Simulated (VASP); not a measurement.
# Be3CdSe4 in VASP: further runs

Be3CdSe4 is run at these levels: PBE; tasks: single point.

Program: VASP 6.6.1. These are calculated values, not measurements. Logs are shortened: lines on timing, memory, paths and dates and some standing lists are left out, and cuts for length are marked.

## (1) The cell of the first run

Symmetry: P-4m2, No. 115, tetragonal system. The conventional cell has a = 3.785 Å, b = 3.785 Å, c = 11.166 Å, α = 90.00°, β = 90.00°, γ = 90.00°. Be (site symmetry 2mm) has 4 Se at 2.26 to 2.28 Å within 3.0 Å. Be (site symmetry -4m2) has 4 Se at 2.27 Å within 3.0 Å. Within 3.5 Å of Cd (site symmetry -4m2) lie 4 Se at 2.63 Å. Se (site symmetry 2mm) has 4 Be at 2.27 to 2.28 Å within 3.0 Å. Within 3.0 Å of Se (site symmetry 2mm) lie 2 Be at 2.26 Å and 2 Cd at 2.63 Å.

## (2) Single point, PBE

INCAR reads:

```
SYSTEM = Be3CdSe4
PREC = Accurate
ENCUT = 520
EDIFF = 1E-6
ISMEAR = 0
SIGMA = 0.1
LREAL = .False.
LASPH = .True.
NELM = 60
ALGO = Normal
ISIF = 2
LWAVE = .False.
LCHARG = .False.
GGA = PE
NBANDS = 31
```

KPOINTS reads:

```
regular mesh
0
Gamma
  4 4 2
  0 0 0
```

POSCAR reads:

```
Be3CdSe4
1.0
    3.7853647692      0.0000000000      0.0000000000
    0.0000000000      3.7853647692      0.0000000000
    0.0000000000      0.0000000000     11.1659058749
Be Cd Se
3 1 4
Direct
    0.5000000000      0.5000000000      0.2736298022
    0.5000000000      0.5000000000      0.7263701978
    0.0000000000      0.0000000000      0.5000000000
    0.0000000000      0.0000000000      1.0000000000
    0.5000000000      0.0000000000      0.3871384408
    0.0000000000      0.5000000000      0.6128615592
    0.5000000000      0.0000000000      0.8362657596
    1.0000000000      0.5000000000      0.1637342404
```

Potentials or basis: VASP PAW PBE potentials, release 64 (Be, Cd, Se).

Launch:

```
cat potpaw_PBE.64/Be/POTCAR potpaw_PBE.64/Cd/POTCAR potpaw_PBE.64/Se/POTCAR > POTCAR
mpirun -np 1 vasp_std > vasp.out
```

OUTCAR:

```text
SYSTEM = Be3CdSe4
   PREC = Accurate
   ENCUT = 520
   EDIFF = 1E-6
   ISMEAR = 0
   LREAL = .False.
   LASPH = .True.
   NELM = 60
   ISIF = 2
   GGA = PE

 ion  position               nearest neighbor table
   1  0.500  0.500  0.274-   8 2.26   8 2.26   5 2.28   5 2.28
   2  0.500  0.500  0.726-   7 2.26   7 2.26   6 2.28   6 2.28
   3  0.000  0.000  0.500-   5 2.27   6 2.27   6 2.27   5 2.27
   4  0.000  0.000  0.000-   7 2.63   8 2.63   8 2.63   7 2.63
   5  0.500  0.000  0.387-   3 2.27   3 2.27   1 2.28   1 2.28
   6  0.000  0.500  0.613-   3 2.27   3 2.27   2 2.28   2 2.28
   7  0.500  0.000  0.836-   2 2.26   2 2.26   4 2.63   4 2.63
   8  0.000  0.500  0.164-   1 2.26   1 2.26   4 2.63   4 2.63

  LATTYP: Found a simple tetragonal cell.
 ALAT       =     3.7853647692
 C/A-ratio  =     2.9497569074

  Lattice vectors:

 A1 = (   3.7853647692,   0.0000000000,   0.0000000000)
 A2 = (   0.0000000000,   3.7853647692,   0.0000000000)
 A3 = (   0.0000000000,   0.0000000000,  11.1659058749)

Analysis of symmetry for initial positions (statically):
=====================================================================
 Subroutine PRICEL returns:
 Original cell was already a primitive cell.

 Routine SETGRP: Setting up the symmetry group for a
 simple tetragonal supercell.

 Subroutine GETGRP returns: Found  8 space group operations
 (whereof  8 operations were pure point group operations)
 out of a pool of 16 trial point group operations.

The static configuration has the point symmetry D_2d.

Analysis of symmetry for dynamics (positions and initial velocities):
=====================================================================
 Subroutine PRICEL returns:
 Original cell was already a primitive cell.

 Routine SETGRP: Setting up the symmetry group for a
 simple tetragonal supercell.

 Subroutine GETGRP returns: Found  8 space group operations
 (whereof  8 operations were pure point group operations)
 out of a pool of 16 trial point group operations.

The dynamic configuration has the point symmetry D_2d.

 Subroutine INISYM returns: Found  8 space group operations
 (whereof  8 operations are pure point group operations),
 and found     1 'primitive' translations

----------------------------------------------------------------------------------------

                                     Primitive cell

  volume of cell :     159.9961

  direct lattice vectors                    reciprocal lattice vectors
     3.785364769  0.000000000  0.000000000     0.264175333  0.000000000  0.000000000
     0.000000000  3.785364769  0.000000000     0.000000000  0.264175333  0.000000000
     0.000000000  0.000000000 11.165905875     0.000000000  0.000000000  0.089558340

  length of vectors
     3.785364769  3.785364769 11.165905875     0.264175333  0.264175333  0.089558340

  position of ions in fractional coordinates (direct lattice)
     0.500000000  0.500000000  0.273629802
     0.500000000  0.500000000  0.726370198
     0.000000000  0.000000000  0.500000000
     0.000000000  0.000000000  0.000000000
     0.500000000  0.000000000  0.387138441
     0.000000000  0.500000000  0.612861559
     0.500000000  0.000000000  0.836265760
     0.000000000  0.500000000  0.163734240

  ion indices of the primitive-cell ions
   primitive index   ion index
                 1           1
                 2           2
                 3           3
                 4           4
                 5           5
                 6           6
                 7           7
                 8           8

----------------------------------------------------------------------------------------

 KPOINTS: regular mesh

Automatic generation of k-mesh.
 Grid dimensions read from file:
 generate k-points for:    4    4    2

 Generating k-lattice:

  Cartesian coordinates                     Fractional coordinates (reciprocal lattice)
     0.066043833  0.000000000  0.000000000     0.250000000  0.000000000  0.000000000
     0.000000000  0.066043833  0.000000000     0.000000000  0.250000000  0.000000000
     0.000000000  0.000000000  0.044779170     0.000000000  0.000000000  0.500000000

  Length of vectors
     0.066043833  0.066043833  0.044779170

  Shift w.r.t. Gamma in fractional coordinates (k-lattice)
     0.000000000  0.000000000  0.000000000

 Subroutine IBZKPT returns following result:
 ===========================================

 Found     12 irreducible k-points:

 Following reciprocal coordinates:
            Coordinates               Weight
  0.000000  0.000000  0.000000      1.000000
  0.250000  0.000000  0.000000      4.000000
  0.500000  0.000000  0.000000      2.000000
  0.250000  0.250000  0.000000      4.000000
  0.500000  0.250000  0.000000      4.000000
  0.500000  0.500000  0.000000      1.000000
  0.000000  0.000000  0.500000      1.000000
  0.250000  0.000000  0.500000      4.000000
  0.500000  0.000000  0.500000      2.000000
  0.250000  0.250000  0.500000      4.000000
  0.500000  0.250000  0.500000      4.000000
  0.500000  0.500000  0.500000      1.000000
   k-points           NKPTS =     12   k-points in BZ     NKDIM =     12   number of bands    NBANDS=     31
   number of dos      NEDOS =    301   number of ions     NIONS =      8
   total plane-waves  NPLWV =  65856
   dimension x,y,z NGX =    28 NGY =   28 NGZ =   84
   dimension x,y,z NGXF=    56 NGYF=   56 NGZF=  168
   ions per type =               3   1   4
   NGX,Y,Z   is equivalent  to a cutoff of  12.30, 12.30, 12.51 a.u.
   NGXF,Y,Z  is equivalent  to a cutoff of  24.59, 24.59, 25.01 a.u.
 SYSTEM =  Be3CdSe4
   PREC   = accura    normal or accurate (medium, high low for compatibility)
   ISTART =      0    job   : 0-new  1-cont  2-samecut
   ICHARG =      2    charge: 1-file 2-atom 10-const
   ISPIN  =      1    spin polarized calculation?
   LNONCOLLINEAR =      F non collinear calculations
   LSORBIT =      F    spin-orbit coupling
   LASPH  =      T    aspherical Exc in radial PAW
   ENCUT  =  520.0 eV  38.22 Ry    6.18 a.u.   7.04  7.04 20.76*2*pi/ulx,y,z
   NELM   =     60;   NELMIN=  2; NELMDL= -5     # of ELM steps
   EDIFF  = 0.1E-05   stopping-criterion for ELM
   LREAL  =      F    real-space projection
   EDIFFG = 0.1E-04   stopping-criterion for IOM
   NSW    =      0    number of steps for IOM
   IBRION =     -1    ionic relax: 0-MD 1-quasi-New 2-CG
   NFREE  =      0    steps in history (QN), initial steepest desc. (CG)
   ISIF   =      2    stress and relaxation
   ISYM   =      2    0-nonsym 1-usesym 2-fastsym
   POTIM  = 0.5000    time-step for ionic-motion
   TEBEG  =    0.0;   TEEND  =   0.0 temperature during run
   PSTRESS=    0.0 pullay stress
   NELECT =      42.0000    total number of electrons
   NUPDOWN=      -1.0000    fix difference up-down
   EMIN   =  10.00;   EMAX   =-10.00  energy-range for DOS
   EFERMI =   0.00;   METHOD = LEGACY
   ISMEAR =     0;   SIGMA  =   0.10  broadening in eV -4-tet -1-fermi 0-gaus
   EFERMI_NEDOS =   21; number of points for ismear=-14 and -15
   IALGO  =     38    algorithm
   IMIX   =      4    mixing-type and parameters
     AMIX     =   0.40;   BMIX     =  1.00
     AMIX_MAG =   1.60;   BMIX_MAG =  1.00
  volume/ion in A,a.u.               =      20.00       134.96
  Fermi-wavevector in a.u.,A,eV,Ry     =   1.048226  1.980859 14.949769  1.098777
  Thomas-Fermi vector in A             =   2.183138
   LORBIT       =      0    0 simple, 1 ext, 2 COOP (PROOUT), +10 PAW based schemes
   GGA     = PE    functional components
   LHFCALC =     F    Hartree Fock is set to
   AEXX    =    0.0000 exact exchange contribution
   IVDW    =     0    specifies the selected vdW correction
   LEPSILON=     F    determine dielectric tensor
   LRPA    =     F    only Hartree local field effects (RPA)
 non-spin polarized calculation
 Gauss-broadening in eV      SIGMA  =   0.10
  energy-cutoff  :      520.00
  volume of cell :      160.00
 maximum number of plane-waves:      4332
   NGX = 15   NGY = 15   NGZ = 41

 number of electron      41.9999995 magnetization

 Free energy of the ion-electron system (eV)
  ---------------------------------------------------
  ext. energy  EPLUGINS =         0.00000000
  ---------------------------------------------------
  free energy    TOTEN  =       -31.54438440 eV

  energy without entropy =      -31.54438440  energy(sigma->0) =      -31.54438440

 E-fermi :   3.1886     XC(G=0):  -9.2427

 val. band max:        2.7047923393   @ k =   0.0000   0.0000   0.0000
 cond. band min:       4.8724800860   @ k =   0.0000   0.0000   0.0000
 fundamental gap:      2.1676877468
 Fermi energy:         3.1886266000

 k-point     1 :       0.0000    0.0000    0.0000
  band No.  band energies     occupation
      1     -10.9084      2.00000
      2     -10.4190      2.00000
      3     -10.0467      2.00000
      4      -9.4246      2.00000
      5      -5.5182      2.00000
      6      -5.4186      2.00000
[... 23 lines left out ...]
     30       8.0662      0.00000
     31       8.1557      0.00000

 k-point     2 :       0.2500    0.0000    0.0000
  band No.  band energies     occupation
      1     -10.5799      2.00000
      2     -10.1908      2.00000
      3      -9.8973      2.00000
      4      -9.4595      2.00000
      5      -5.5010      2.00000
      6      -5.4046      2.00000
[... 23 lines left out ...]
     30       8.9420      0.00000
     31       9.2029      0.00000

 k-point     3 :       0.5000    0.0000    0.0000
  band No.  band energies     occupation
      1      -9.9016      2.00000
      2      -9.8587      2.00000
      3      -9.8442      2.00000
      4      -9.8033      2.00000
      5      -5.4796      2.00000
      6      -5.3902      2.00000
[... 295 lines left out ...]
     30       9.5680      0.00000
     31       9.7150      0.00000

 k-point    12 :       0.5000    0.5000    0.5000
  band No.  band energies     occupation
      1      -9.5266      2.00000
      2      -9.5266      2.00000
      3      -9.4499      2.00000
      4      -9.4499      2.00000
      5      -5.4601      2.00000
      6      -5.2987      2.00000
[... 23 lines left out ...]
     30      11.0135      0.00000
     31      11.0135      0.00000

------------------------ aborting loop because EDIFF is reached ----------------------------------------

  FORCE on cell =-STRESS in cart. coord.  units (eV):
  Direction    XX          YY          ZZ          XY          YZ          ZX
  --------------------------------------------------------------------------------------
  -------------------------------------------------------------------------------------
  Total        0.4469792      0.4469792      0.0151939      0.0000000      0.0000000     -0.0000000
  in kB        4.4759838      4.4759838      0.1521498      0.0000000      0.0000000     -0.0000000
  external PRESSURE =       3.0347058 kB  Pullay stress =       0.0000000 kB

 VOLUME and BASIS-vectors are now :
 -----------------------------------------------------------------------------
  energy-cutoff  :      520.00
  volume of cell :      160.00
      direct lattice vectors                 reciprocal lattice vectors
     3.785364769  0.000000000  0.000000000     0.264175333  0.000000000  0.000000000
     0.000000000  3.785364769  0.000000000     0.000000000  0.264175333  0.000000000
     0.000000000  0.000000000 11.165905875     0.000000000  0.000000000  0.089558340

 POSITION                                       TOTAL-FORCE (eV/Angst)
 -----------------------------------------------------------------------------------
      1.89268      1.89268      3.05532        -0.000000     -0.000000     -0.007807
      1.89268      1.89268      8.11058        -0.000000     -0.000000      0.007807
      0.00000      0.00000      5.58295        -0.000000      0.000000      0.000000
      0.00000      0.00000      0.00000         0.000000      0.000000      0.000000
      1.89268      0.00000      4.32275        -0.000000      0.000000     -0.001196
      0.00000      1.89268      6.84315        -0.000000     -0.000000      0.001196
      1.89268      0.00000      9.33766        -0.000000     -0.000000     -0.064827
      0.00000      1.89268      1.82824        -0.000000      0.000000      0.064827
 -----------------------------------------------------------------------------------
    total drift:                               -0.000000     -0.000000      0.000000

  FREE ENERGIE OF THE ION-ELECTRON SYSTEM (eV)
  ---------------------------------------------------
  free  energy   TOTEN  =       -31.5443844021 eV

  energy  without entropy=      -31.5443844021  energy(sigma->0) =      -31.54438440
```

Run time: 59 s. Hardware: 1 thread of Intel Xeon Platinum 8259CL at 2.50GHz (Skylake/Cascade Lake), shared host; peak memory 0.26 GiB.

What came out:

| Item | Value |
| --- | --- |
| Free energy | -31.5444 eV |
| Pressure | 0.3 GPa |
| Largest force | 0.065 eV/Å |
| Band gap on the k mesh | 2.17 eV |

Forces in eV/Å, atoms in the order of the input:
```
Be   0.000  0.000 -0.008
Be   0.000  0.000  0.008
Be   0.000  0.000  0.000
Cd   0.000  0.000  0.000
Se   0.000  0.000 -0.001
Se   0.000  0.000  0.001
Se   0.000  0.000 -0.065
Se   0.000  0.000  0.065
```

Levels at points of the mesh, in eV from the valence-band top:
```csv
k point,band 18,band 19,band 20,band 21,band 22,band 23,band 24,band 25
"(0.00, 0.00, 0.00)",-1.29,-0.53,0.00,0.00,2.17,2.52,3.25,3.90
"(0.50, 0.00, 0.00)",-1.55,-1.23,-1.21,-0.20,2.64,3.20,4.32,4.53
"(0.50, 0.50, 0.00)",-2.80,-2.49,-2.49,-2.34,2.53,2.53,2.93,4.26
"(0.00, 0.00, 0.50)",-1.00,-1.00,-0.18,-0.18,2.50,2.91,3.14,3.86
"(0.50, 0.00, 0.50)",-1.60,-1.57,-1.55,-0.20,3.09,3.69,4.07,4.23
"(0.50, 0.50, 0.50)",-2.83,-2.75,-2.63,-2.63,3.36,3.41,3.41,3.60
```

(Continued in part 2 of 2.)
